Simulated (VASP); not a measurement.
**Ca2TeSe: single point with r2SCAN**

Crystal: Ca2TeSe.

```
CELL_PARAMETERS angstrom
2.17460 1.25551 7.12899
-2.17460 1.25551 7.12899
0.00000 -2.51102 7.12899
ATOMIC_POSITIONS crystal
Se 0.00000 0.00000 0.00000
Te 0.50000 0.50000 0.50000
Ca 0.25538 0.25538 0.25538
Ca 0.74462 0.74462 0.74462
```

```
Program                : VASP 6.6.1
Task                   : single point
Functional             : r2SCAN
Potentials or basis    : VASP PAW PBE potentials, release 64 (Se, Te, Ca_sv)
Cutoff                 : 550 eV
k mesh                 : 4 × 4 × 4
Occupations            : gaussian, width 0.01 eV
Spin                   : no spin polarisation
Dipole correction      : no
Further INCAR settings : ALGO = Normal; EDIFF = 1e-06; NBANDS = 24
```

The pressure is 0.3 GPa. The largest force is 0.003 eV/Å and the band gap on the k mesh is 1.95 eV (least direct gap 2.85 eV).

Forces on the atoms (eV/Å):
```
Se   0.000  0.000  0.000
Te   0.000  0.000  0.000
Ca   0.000  0.000  0.003
Ca   0.000  0.000 -0.003
```

Stress tensor (GPa, compression positive):
```
0.31 0.00 0.00
0.00 0.31 0.00
0.00 0.00 0.15
```

Levels at points of the mesh, in eV from the valence-band top:
```
           k point  band 12  band 13  band 14  band 15  band 16  band 17  band 18  band 19  band 20  band 21
(0.00, 0.00, 0.00)    -1.63    -1.63    -0.30     0.00     0.00     3.31     3.54     3.54     3.57     4.07
(0.50, 0.00, 0.00)    -2.84    -2.07    -1.78    -1.75    -0.91     3.09     3.43     5.30     5.35     5.38
(0.50, 0.50, 0.00)    -2.91    -1.78    -1.51    -1.22    -0.90     1.95     4.22     4.72     4.76     5.23
(0.50, 0.50, 0.50)    -2.20    -1.47    -1.47    -0.35    -0.35     3.51     3.73     4.08     4.08     4.38
```

Run time: 6.2 min on 1 thread of Intel Xeon 8481C (shared host), peak memory 0.56 GiB.

Caveat: the k points lie up to 0.42 Å⁻¹ apart; the PAW data sets were made with another functional, which shifts forces and pressure a little; spin-orbit coupling is left out, which moves the levels of the heavy elements. A k mesh can miss the band edges.
